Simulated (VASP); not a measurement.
# Co2W (P6_3/mmc) in VASP: a series of runs, part 2 of 2

VASP 6.6.1.

## Step 4: Relaxation of cell and atoms, PBE, collinear spin, ferromagnetic start

File INCAR:

```
PREC = Accurate
ENCUT = 600
EDIFF = 1E-7
ISMEAR = 0
SIGMA = 0.1
LREAL = False
LASPH = True
NELM = 150
ALGO = Normal
ISIF = 3
LWAVE = False
LCHARG = False
ISPIN = 2
MAGMOM = 3 3 3 3 0 0
LORBIT = 11
LMAXMIX = 4
GGA = PE
IBRION = 2
NSW = 90
EDIFFG = -0.04
```

File KPOINTS:

```
regular mesh
0
Gamma
  6 6 2
```

File POSCAR:

```
Co2W
1.0
    2.6287426500      0.0000000000      0.0000000000
   -1.3143713300      2.2765579200      0.0000000000
    0.0000000000      0.0000000000     12.7842274800
Co W
4 2
Direct
    0.6666666700      0.3333333300      0.5833333300
    0.6666666700      0.3333333300      0.9166666700
    0.3333333300      0.6666666700      0.0833333300
    0.3333333300      0.6666666700      0.4166666700
    0.6666666700      0.3333333300      0.2500000000
    0.3333333300      0.6666666700      0.7500000000
```

Potentials or basis: VASP PAW PBE potentials, release 64 (Co, W_sv).

Started as:

```
cat potpaw_PBE.64/Co/POTCAR potpaw_PBE.64/W_sv/POTCAR > POTCAR
mpirun -np 1 vasp_std > vasp.out
```

OUTCAR:

```text
PREC = Accurate
   ENCUT = 600
   EDIFF = 1E-7
   ISMEAR = 0
   LREAL = False
   LASPH = True
   NELM = 150
   ISIF = 3
   ISPIN = 2
   LORBIT = 11
   GGA = PE
   IBRION = 2
   NSW = 90
   EDIFFG = -0.04

 ion  position               nearest neighbor table
   1  0.667  0.333  0.583-   4 2.62   4 2.62   4 2.62   6 2.62   6 2.62   6 2.62
   2  0.667  0.333  0.917-   3 2.62   3 2.62   3 2.62   6 2.62   6 2.62   6 2.62
   3  0.333  0.667  0.083-   2 2.62   2 2.62   2 2.62   5 2.62   5 2.62   5 2.62
   4  0.333  0.667  0.417-   1 2.62   1 2.62   1 2.62   5 2.62   5 2.62   5 2.62
   5  0.667  0.333  0.250-   3 2.62   4 2.62   3 2.62   4 2.62   3 2.62   4 2.62
   6  0.333  0.667  0.750-   1 2.62   2 2.62   1 2.62   2 2.62   1 2.62   2 2.62

  LATTYP: Found a hexagonal cell.
 ALAT       =     2.6287426500
 C/A-ratio  =     4.8632480171

  Lattice vectors:

 A1 = (   2.6287426500,   0.0000000000,   0.0000000000)
[... 1738 lines left out ...]

 E-fermi :  10.2534     XC(G=0): -13.4150

 val. band max:       10.2197553434   @ k =   0.3333   0.0000   0.5000
 cond. band min:      10.2693245461   @ k =   0.1667   0.1667   0.0000
 fundamental gap:      0.0495692027
 Fermi energy:        10.2533839347

 spin component 1

 k-point     1 :       0.0000    0.0000    0.0000
  band No.  band energies     occupation
      1     -63.4359      1.00000
      2     -63.4359      1.00000
      3     -27.8093      1.00000
      4     -27.8090      1.00000
      5     -26.8633      1.00000
      6     -26.8633      1.00000
[... 1341 lines left out ...]
  FREE ENERGIE OF THE ION-ELECTRON SYSTEM (eV)
  ---------------------------------------------------
  free  energy   TOTEN  =       -52.4876986054 eV

  energy  without entropy=      -52.4534597089  energy(sigma->0) =      -52.47057916

 reached required accuracy - stopping structural energy minimisation

 total charge

# of ion       s       p       d       tot
------------------------------------------
    1        0.464   0.473   7.301   8.238
    2        0.464   0.473   7.301   8.238
    3        0.464   0.473   7.301   8.238
    4        0.464   0.473   7.301   8.238
    5        2.445   6.340   3.475  12.261
    6        2.445   6.340   3.475  12.261
--------------------------------------------------
tot          6.746  14.573  36.156  57.475

 magnetization (x)

# of ion       s       p       d       tot
------------------------------------------
    1        0.000   0.000  -0.002  -0.002
    2        0.000   0.000  -0.002  -0.002
    3        0.000   0.000  -0.002  -0.002
    4        0.000   0.000  -0.002  -0.002
    5        0.000   0.000   0.000   0.000
    6        0.000   0.000   0.000   0.000
--------------------------------------------------
tot          0.000   0.000  -0.007  -0.006
```

OSZICAR:

```text
N       E                     dE             d eps       ncg     rms          rms(c)
DAV:   1     0.707066560880E+03    0.70707E+03   -0.33950E+04  2472   0.207E+03
DAV:   2     0.558610082223E+01   -0.70148E+03   -0.67022E+03  2472   0.519E+02
DAV:   3    -0.561417426016E+02   -0.61728E+02   -0.55165E+02  2728   0.167E+02
DAV:   4    -0.593089850069E+02   -0.31672E+01   -0.30422E+01  3060   0.362E+01
[... 228 lines left out ...]
DAV:   5    -0.524877229344E+02    0.78280E-05   -0.87157E-05  2548   0.552E-02    0.749E-02
DAV:   6    -0.524876987807E+02    0.24154E-04   -0.36541E-05  3400   0.489E-02    0.314E-02
DAV:   7    -0.524876985700E+02    0.21064E-06   -0.49578E-06  2652   0.192E-02    0.129E-02
DAV:   8    -0.524876986054E+02   -0.35369E-07   -0.35147E-07  2092   0.411E-03
  11 F= -.52487699E+02 E0= -.52470579E+02  d E =-.284743E-03  mag=    -0.0034
```

It took 18 min on 1 thread of Intel Xeon 6975P-C (Granite Rapids), shared host; peak memory 0.35 GiB.

What came out:

| Property | Result |
| --- | --- |
| Free energy | -52.4877 eV |
| Relaxed volume | 12.63 Å³/atom |
| Relaxed cell | a = 2.671 Å, b = 2.671 Å, c = 12.261 Å, α = 90.00°, β = 90.00°, γ = 120.00° |
| Space group after relaxing (to 0.1 Å) | P6_3/mmc (No. 194) |
| Energy gained by relaxing | 20.8 meV/atom |
| Ionic steps | 11 |
| Pressure after relaxing | -0.2 GPa |
| Largest force after relaxing | 0.015 eV/Å |
| Band gap on the k mesh | zero (filled and empty bands overlap) |
| Net moment | 0.00 μB per cell |
| Valence electrons inside the program's atomic spheres | Co 8.24; W 12.26 |

Forces on the atoms (eV/Å):
```
Co   0.000  0.000 -0.015
Co   0.000  0.000  0.015
Co   0.000  0.000 -0.015
Co   0.000  0.000  0.015
W    0.000  0.000  0.000
W    0.000  0.000  0.000
```

Stress tensor (GPa, compression positive):
```
-0.04  0.00  0.00
 0.00 -0.04  0.00
 0.00  0.00 -0.41
```

The path:
| step | energy change (eV) | largest force (eV/Å) | pressure (GPa) | volume (Å³) |
| --- | --- | --- | --- | --- |
| 1 | 0.0000 | 0.4760 | 0.95 | 76.51 |
| 2 | -0.0998 | 0.1304 | -4.27 | 77.26 |
| 3 | -0.0954 | 0.1722 | -3.82 | 77.15 |
| 4 | -0.0997 | 0.1361 | -4.24 | 77.25 |
| 5 | -0.0630 | 0.1566 | 7.27 | 73.76 |
| 6 | -0.1200 | 0.1565 | -0.22 | 75.92 |
| 7 | -0.1200 | 0.1566 | -0.17 | 75.90 |
| 8 | -0.1246 | 0.0650 | 0.23 | 75.70 |
| 9 | -0.1248 | 0.0426 | 0.37 | 75.65 |
| 10 | -0.1248 | 0.0142 | -0.62 | 75.91 |
| 11 | -0.1251 | 0.0151 | -0.16 | 75.78 |

Final structure:
```
CELL_PARAMETERS angstrom
2.67148 0.00000 0.00000
-1.33574 2.31357 0.00000
0.00000 0.00000 12.26075
ATOMIC_POSITIONS crystal
Co 0.66667 0.33333 0.58035
Co 0.66667 0.33333 0.91965
Co 0.33333 0.66667 0.08035
Co 0.33333 0.66667 0.41965
W 0.66667 0.33333 0.25000
W 0.33333 0.66667 0.75000
```

Caveat: the k points lie up to 0.45 Å⁻¹ apart in the final cell, too coarse for converged energies and pressures of a metal; the moments typed at the start vanished in this run; spin-orbit coupling is left out, which moves the levels of the heavy elements.

## Step 5: Single point, PBE, collinear spin

This run uses another cell than the first one, of 12.81 Å³/atom.

File INCAR:

```
SYSTEM = Co2W
PREC = Accurate
ENCUT = 520
EDIFF = 1E-7
ISMEAR = 0
SIGMA = 0.1
LREAL = .FALSE.
LASPH = .TRUE.
NELM = 150
ALGO = Normal
ISIF = 2
LWAVE = .FALSE.
LCHARG = .TRUE.
ISPIN = 2
MAGMOM = 1.14 1.14 1.14 1.14 -0.15 -0.15
LORBIT = 11
LMAXMIX = 4
GGA = PE
LVHAR = .TRUE.
NBANDS = 45
KPAR = 4
```

File KPOINTS:

```
regular mesh
0
G
  18 18 4
  0 0 0
```

File POSCAR:

```
Co2W
1.0
    2.6826303198      0.0000000000      0.0000000000
   -1.3413151599      2.3232260059      0.0000000000
    0.0000000000      0.0000000000     12.3322830377
Co W
4 2
Direct
    0.6666666667      0.3333333333      0.5785424900
    0.6666666667      0.3333333333      0.9214575100
    0.3333333333      0.6666666667      0.0785424900
    0.3333333333      0.6666666667      0.4214575100
    0.6666666667      0.3333333333      0.2500000000
    0.3333333333      0.6666666667      0.7500000000
```

Started as:

```
cat potpaw_PBE.64/Co/POTCAR potpaw_PBE.64/W_sv/POTCAR > POTCAR
mpirun -np 4 vasp_std > vasp.out
```

Run time: 7.5 min. Hardware: 4 MPI ranks of Oxide Virtual Turin-like, shared host; peak memory 0.6 GiB.

It converged, with:

| Quantity | Value |
| --- | --- |
| Free energy | -52.5471 eV |
| Pressure | 0.2 GPa |
| Largest force | 0.023 eV/Å |
| Net moment | 4.13 μB per cell |
| Site moments | Co +1.15; W -0.15 μB |
| Valence electrons inside the program's atomic spheres | Co 8.21; W 12.22 |

Forces on the atoms (eV/Å):
```
Co   0.000  0.000 -0.023
Co   0.000  0.000  0.023
Co   0.000  0.000 -0.023
Co   0.000  0.000  0.023
W    0.000  0.000  0.000
W    0.000  0.000  0.000
```

Stress tensor (GPa, compression positive):
```
 0.43  0.00  0.00
 0.00  0.43  0.00
 0.00  0.00 -0.26
```

Levels at points of the mesh, in eV from the Fermi level:
Spin up:
| k point | band 31 | band 32 | band 33 | band 34 | band 35 | band 36 | band 37 | band 38 |
| --- | --- | --- | --- | --- | --- | --- | --- | --- |
| (0.00, 0.00, 0.00) | -1.28 | -1.28 | -0.88 | -0.82 | -0.82 | 0.05 | 0.05 | 0.31 |
| (0.50, 0.00, 0.00) | -0.58 | -0.57 | 0.00 | 0.88 | 0.91 | 2.21 | 2.22 | 2.31 |
| (0.00, 0.00, 0.50) | -1.04 | -1.04 | -1.04 | -1.04 | 0.14 | 0.14 | 0.20 | 0.20 |
| (0.50, 0.00, 0.50) | -0.58 | -0.58 | -0.16 | -0.16 | 1.94 | 1.94 | 2.22 | 2.22 |
Spin down:
| k point | band 26 | band 27 | band 28 | band 29 | band 30 | band 31 | band 32 | band 33 | band 34 | band 35 |
| --- | --- | --- | --- | --- | --- | --- | --- | --- | --- | --- |
| (0.00, 0.00, 0.00) | -0.88 | -0.81 | -0.81 | -0.61 | -0.46 | -0.46 | -0.42 | -0.42 | 0.34 | 0.34 |
| (0.50, 0.00, 0.00) | -0.31 | -0.10 | 0.14 | 0.69 | 0.71 | 0.88 | 0.89 | 0.90 | 1.28 | 1.37 |
| (0.00, 0.00, 0.50) | -0.75 | -0.54 | -0.54 | -0.54 | -0.54 | -0.18 | -0.18 | -0.18 | -0.18 | 0.11 |
| (0.50, 0.00, 0.50) | -0.19 | -0.09 | -0.09 | 0.53 | 0.53 | 0.71 | 0.71 | 0.88 | 0.88 | 2.39 |

Caveat: spin-orbit coupling is left out, which moves the levels of the heavy elements.

## Step 6: Summary

```csv
spin,cell,k mesh,gap on the mesh (eV),pressure (GPa),moment (μB),largest force (eV/Å)
"collinear, ferromagnetic start","a = 2.629, b = 2.629, c = 12.784 Å, angles 90.0, 90.0, 120.0°, 6 atoms, atomic positions A",6 × 6 × 2,none,1.0,2.09,0.48
"collinear, ferromagnetic start","a = 2.674, b = 2.674, c = 12.356 Å, angles 90.0, 90.0, 120.0°, 6 atoms, atomic positions B",6 × 6 × 2,none,0.3,3.47,0.02
collinear,"a = 2.683, b = 2.683, c = 12.332 Å, angles 90.0, 90.0, 120.0°, 6 atoms, atomic positions C",18 × 18 × 4,none,0.2,4.13,0.02
```

Alike in all rows: task single point; level PBE; potentials or basis VASP PAW PBE potentials, release 64 (Co, W_sv); cutoff (eV) 520; smearing gaussian 0.1 eV.

Caveats: some runs use coarse meshes; spin-orbit coupling is left out, which moves the levels of the heavy elements.

Total energies depend on the potentials used, so only differences within one code and one set of settings carry meaning.

The gap in the log of VASP goes by the Fermi energy; the results here count the filled bands.